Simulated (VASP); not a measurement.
Here is a VASP 6.6.1 calculation.

INCAR

```
ALGO = Normal
EDIFF = 1E-6
ENCUT = 600
GGA_COMPAT = F
ISIF = 2
ISMEAR = 0
LASPH = T
LCHARG = F
LREAL = F
LWAVE = F
NBANDS = 16
NELM = 120
PREC = Accurate
SIGMA = 0.1
```

The input KPOINTS:

```
k-points
0
Gamma
  6 6 2
```

POSCAR

```
C
1.0
    1.2280479700     -2.1270618200      0.0000000000
    1.2280479700      2.1270618200      0.0000000000
    0.0000000000      0.0000000000      7.1732677600
C
4
Direct
    0.0833794600      0.9166205400      0.7531376000
    0.5833794600      0.4166205400      0.2468624000
    0.9166205400      0.0833794600      0.2468624000
    0.4166205400      0.5833794600      0.7531376000
```

Potentials or basis: VASP PAW LDA potentials, release 64 (C).

Command:

```sh
$ cat potpaw_LDA.64/C/POTCAR > POTCAR
$ mpirun -np 1 vasp_std > vasp.out
```

Q: Estimate the largest force.

A: 0.029 eV/Å.

Q: Predict the pressure.

A: -3.4 GPa.

Stress tensor (GPa, compression positive):
```
-3.87  0.00  0.00
 0.00 -4.40  0.00
 0.00  0.00 -2.06
```

Caveat: the k points lie up to 0.49 Å⁻¹ apart.

The LDA single point behind this (4 atoms in its input) took 8.5 s on one MPI rank of Intel Xeon Platinum 8488C (Sapphire Rapids). The host was shared with other jobs.
